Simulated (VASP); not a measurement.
CsBr, 2 atoms in the cell. The structure is trigonal, space group R-3m (No. 166). The conventional cell has a = 5.982 Å, b = 5.982 Å, c = 7.381 Å, α = 90.00°, β = 90.00°, γ = 120.00°. Within 4.8 Å of Cs (site symmetry -3m) lie 8 Br at 3.67 to 3.69 Å and 6 Cs at 4.24 Å. Br (site symmetry -3m) has 8 Cs at 3.67 to 3.69 Å and 6 Br at 4.24 Å within 4.8 Å.  This cell differs from its parent crystal: equal xy, yz and zx engineering shears of +0.5 %.

```yaml
Program: VASP 6.6.1
Task: single point
Functional: PBEsol
Potentials_or_basis: VASP PAW PBE potentials, release 64 (Cs_sv, Br)
Cutoff: 500 eV
k_mesh: 6 × 6 × 6
Occupations: gaussian, width 0.01 eV
Spin: non-collinear spin, zero start, spin-orbit coupling
Starting_moments: "[[0.0, 0.0, 0.0], [0.0, 0.0, 0.0]] μB"
Dipole_correction: no
Further_INCAR_settings: ALGO = Normal; EDIFF = 1e-06; NBANDS = 28
```

Potentials or basis: VASP PAW PBE potentials, release 64 (Cs_sv, Br).

The run is started by

```sh
$ cat potpaw_PBE.64/Cs_sv/POTCAR potpaw_PBE.64/Br/POTCAR > POTCAR
$ mpirun -np 1 vasp_ncl > vasp.out
```

Hardware: 1 thread of Oxide Virtual Turin-like Processor (shared host).

Problem. How long does it take, and how much memory?

Solution. Wall time 100 s on 1 thread of Oxide Virtual Turin-like Processor, with other jobs on the host, peak memory 0.31 GiB. Counts: scf iterations 12, k points 32.
